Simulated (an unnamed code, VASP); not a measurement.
**SiGe in VASP and in the unnamed code**

```xyz
4
Lattice="3.9207 0.0000 0.0000 -1.9603 3.3954 0.0000 0.0000 0.0000 18.6760" Properties=species:S:1:pos:R:3 pbc="T T T"
Si    0.0000    2.2636    5.0880
Si   -1.9603    4.5272    9.6760
Ge    1.9603    1.1318    4.5000
Ge    0.0000    3.3954    9.0880
```

Alike in both runs: task single point; functional PBE; dispersion D3(BJ); k mesh 9 × 9 × 1; occupations gaussian, width 0.1 eV; no spin polarisation.

|  | VASP | unnamed code |
| --- | --- | --- |
| version | VASP 6.6.1 | unnamed code |
| potentials or method | VASP PAW PBE potentials, release 64 (Si, Ge_d) | scalar-relativistic, plane waves, PAW |
| plane-wave cutoff (eV) | 410 | 420 |
| valence electrons in the cell | 36 | 36 |

```csv
,VASP,unnamed code,unnamed code less VASP
gap on the k mesh at the Fermi level (eV),0.29,0.29,0.000
least direct gap on the mesh (eV),0.29,0.29,0.000
rms of the force components (eV/Å),0.067,0.070,+0.0029
```

Run times:

|  | VASP | unnamed code |
| --- | --- | --- |
| wall time | not given | 13 s |
| run on | 1 core | 1 thread |
| processor | Intel Xeon 8259CL | Arm Neoverse V1 |
| launch command | `mpirun -np 1 vasp_std > vasp.out` | `dft run input.yaml --threads 1 --pin off --max-ram 3072MiB --backend cpu --events-out ev --progress --plain --runs-dir out` |

Each run was timed once on a shared host, so it is rough. A time includes anything else that the run computed. The unnamed code was a development build.
